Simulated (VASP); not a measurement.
# Gd (P6_3/mmc) in VASP: single point with PBE

Aim: the single point of Gd with PBE.

Program: VASP 6.6.1. These are calculated values, not measurements. Logs are shortened: lines on timing, memory, paths and dates and some standing lists are left out, and cuts for length are marked.

**1. The cell of the first run**

Symmetry: P6_3/mmc, No. 194, hexagonal system. The conventional cell has a = 3.646 Å, b = 3.646 Å, c = 5.831 Å, α = 90.00°, β = 90.00°, γ = 120.00°. Gd (site symmetry -6m2) has 12 Gd at 3.60 to 3.65 Å within 4.7 Å.

**2. Single point, PBE, collinear spin, antiferromagnetic start**

INCAR

```
PREC = Accurate
ENCUT = 600
EDIFF = 1E-6
ISMEAR = 0
SIGMA = 0.05
LREAL = False
LASPH = True
NELM = 200
ALGO = Normal
ISIF = 2
LWAVE = False
LCHARG = True
ISPIN = 2
MAGMOM = 7 -7
LORBIT = 11
LMAXMIX = 6
GGA = PE
LELF = True
LVHAR = True
NBANDS = 29
GGA_COMPAT = False
```

KPOINTS

```
regular mesh
0
Gamma
  14 14 8
```

POSCAR

```
Gd
1.0
    3.6464664365      0.0000000000      0.0000000000
   -1.8232332183      3.1579325681      0.0000000000
    0.0000000000      0.0000000000      5.8308383863
Gd
2
Direct
    0.3333333333      0.6666666667      0.7500000000
    0.6666666667      0.3333333333      0.2500000000
```

Potentials or basis: VASP PAW PBE potentials, release 64 (Gd).

Command:

```
$ cat potpaw_PBE.64/Gd/POTCAR > POTCAR
$ mpirun -np 1 vasp_std > vasp.out
```

OUTCAR:

```text
PREC = Accurate
   ENCUT = 600
   EDIFF = 1E-6
   ISMEAR = 0
   LREAL = False
   LASPH = True
   NELM = 200
   ISIF = 2
   ISPIN = 2
   LORBIT = 11
   GGA = PE

 ion  position               nearest neighbor table
   1  0.333  0.667  0.750-
   2  0.667  0.333  0.250-

  LATTYP: Found a hexagonal cell.
 ALAT       =     3.6464664365
 C/A-ratio  =     1.5990379969

  Lattice vectors:

 A1 = (   3.6464664365,   0.0000000000,   0.0000000000)
 A2 = (  -1.8232332183,   3.1579325681,   0.0000000000)
 A3 = (   0.0000000000,   0.0000000000,   5.8308383863)

Analysis of symmetry for initial positions (statically):
=====================================================================
 Subroutine PRICEL returns:
 Original cell was already a primitive cell.

 Routine SETGRP: Setting up the symmetry group for a
 hexagonal supercell.

 Subroutine GETGRP returns: Found 24 space group operations
 (whereof 12 operations were pure point group operations)
 out of a pool of 24 trial point group operations.

The static configuration has the point symmetry D_3d.
 The point group associated with its full space group is D_6h.

Analysis of symmetry for dynamics (positions and initial velocities):
=====================================================================
 Subroutine PRICEL returns:
 Original cell was already a primitive cell.

 Routine SETGRP: Setting up the symmetry group for a
 hexagonal supercell.

 Subroutine GETGRP returns: Found 24 space group operations
 (whereof 12 operations were pure point group operations)
 out of a pool of 24 trial point group operations.

The dynamic configuration has the point symmetry D_3d.
 The point group associated with its full space group is D_6h.

Analysis of structural, dynamic, and magnetic symmetry:
=====================================================================
 Subroutine PRICEL returns:
 Original cell was already a primitive cell.

 Routine SETGRP: Setting up the symmetry group for a
 hexagonal supercell.

 Subroutine GETGRP returns: Found 24 space group operations
 (whereof 12 operations were pure point group operations)
 out of a pool of 24 trial point group operations.

The overall configuration has the point symmetry D_3d.
 The point group associated with its full space group is D_6h.

 Subroutine INISYM returns: Found 24 space group operations
[... 118 lines left out ...]
  volume/ion in A,a.u.               =      33.57       226.55
  Fermi-wavevector in a.u.,A,eV,Ry     =   1.329965  2.513270 24.066089  1.768808
  Thomas-Fermi vector in A             =   2.459088
   LORBIT       =     11    0 simple, 1 ext, 2 COOP (PROOUT), +10 PAW based schemes
   GGA     = PE    functional components
   LHFCALC =     F    Hartree Fock is set to
   AEXX    =    0.0000 exact exchange contribution
   IVDW    =     0    specifies the selected vdW correction
   LEPSILON=     F    determine dielectric tensor
   LRPA    =     F    only Hartree local field effects (RPA)
 spin polarized calculation
 Gauss-broadening in eV      SIGMA  =   0.05
  energy-cutoff  :      600.00
  volume of cell :       67.14
 maximum number of plane-waves:      2297
 NGX is ok and might be reduce to    30

 number of electron      35.9999994 magnetization      -0.0000000

 number of electron      35.9999994 magnetization       0.0000000

 Free energy of the ion-electron system (eV)
  ---------------------------------------------------
  ext. energy  EPLUGINS =         0.00000000
  ---------------------------------------------------
  free energy    TOTEN  =       -23.42842966 eV

  energy without entropy =      -23.42437670  energy(sigma->0) =      -23.42640318

 E-fermi :   2.8562     XC(G=0):  -9.9072

 val. band max:        2.8524515622   @ k =   0.2143   0.1429   0.1250
 cond. band min:       2.8595162864   @ k =   0.1429   0.0714   0.5000
 fundamental gap:      0.0070647242
 Fermi energy:         2.8562459890

 spin component 1

 k-point     1 :       0.0000    0.0000    0.0000
  band No.  band energies     occupation
      1     -42.3173      1.00000
      2     -39.0984      1.00000
      3     -19.7567      1.00000
      4     -19.4685      1.00000
      5     -19.4685      1.00000
      6     -17.3800      1.00000
[... 757 lines left out ...]
     28       4.5495      0.00000
     29       5.5344      0.00000

 [... further k-points ...]

 spin component 2

 k-point     1 :       0.0000    0.0000    0.0000
  band No.  band energies     occupation
      1     -42.3173      1.00000
      2     -39.0984      1.00000
      3     -19.7567      1.00000
      4     -19.4685      1.00000
      5     -19.4685      1.00000
      6     -17.3800      1.00000
[... 757 lines left out ...]
     28       4.5495      0.00000
     29       5.5344      0.00000

 [... further k-points ...]

------------------------ aborting loop because EDIFF is reached ----------------------------------------

  FORCE on cell =-STRESS in cart. coord.  units (eV):
  Direction    XX          YY          ZZ          XY          YZ          ZX
  --------------------------------------------------------------------------------------
  -------------------------------------------------------------------------------------
  Total       -0.3344670     -0.3344670     -0.2669508      0.0000000      0.0000000     -0.0000000
  in kB       -7.9810097     -7.9810097     -6.3699452      0.0000000      0.0000000     -0.0000000
  external PRESSURE =      -7.4439882 kB  Pullay stress =       0.0000000 kB

 VOLUME and BASIS-vectors are now :
 -----------------------------------------------------------------------------
  energy-cutoff  :      600.00
  volume of cell :       67.14
      direct lattice vectors                 reciprocal lattice vectors
     3.646466436  0.000000000  0.000000000     0.274238093  0.158331437  0.000000000
    -1.823233218  3.157932568  0.000000000     0.000000000  0.316662873  0.000000000
     0.000000000  0.000000000  5.830838386     0.000000000  0.000000000  0.171501924

 POSITION                                       TOTAL-FORCE (eV/Angst)
 -----------------------------------------------------------------------------------
     -0.00000      2.10529      4.37313        -0.000000      0.000000      0.000000
      1.82323      1.05264      1.45771         0.000000     -0.000000      0.000000
 -----------------------------------------------------------------------------------
    total drift:                               -0.000000      0.000000     -0.000000

  FREE ENERGIE OF THE ION-ELECTRON SYSTEM (eV)
  ---------------------------------------------------
  free  energy   TOTEN  =       -23.4284296609 eV

  energy  without entropy=      -23.4243767049  energy(sigma->0) =      -23.42640318

 total charge

# of ion       s       p       d       f       tot
--------------------------------------------------
    1        2.073   5.562   0.568   6.996  15.199
    2        2.073   5.562   0.568   6.996  15.199
--------------------------------------------------
tot          4.147  11.124   1.137  13.992  30.399

 magnetization (x)

# of ion       s       p       d       f       tot
--------------------------------------------------
    1        0.009  -0.070   0.200   6.802   6.941
    2       -0.009   0.070  -0.200  -6.802  -6.941
--------------------------------------------------
tot          0.000   0.000   0.000   0.000   0.000
```

stdout:

```text
POSCAR found type information on POSCAR Gd
 POSCAR found :  1 types and       2 ions
 scaLAPACK will be used
 LDA part: xc-table for (Slater+PW92), standard interpolation
 POSCAR, INCAR and KPOINTS ok, starting setup
 FFT: planning ... GRIDC
 FFT: planning ... GRID_SOFT
 FFT: planning ... GRID
 WAVECAR not read
 entering main loop
```

It took 46 min on 1 thread of AMD EPYC 9755, shared host; peak memory 0.54 GiB.

What came out:

```yaml
Free_energy: -23.4284 eV
Pressure: -0.7 GPa
Band_gap_on_the_k_mesh: zero (filled and empty bands overlap)
Net_moment: 0.00 μB per cell
Site_moments: Gd +6.94, -6.94 μB
Valence_electrons_inside_the_program's_atomic_spheres: Gd 15.20
```

Stress tensor (GPa, compression positive):
```
-0.80  0.00  0.00
 0.00 -0.80  0.00
 0.00  0.00 -0.64
```

Caveat: the antiferromagnetic order is the one typed at the start, and another may lie lower; spin-orbit coupling is left out, which moves the levels of the heavy elements; semilocal functionals describe open f shells poorly, which spoils levels, moments and volumes. The state reached can hang on the start; a lower one may exist.
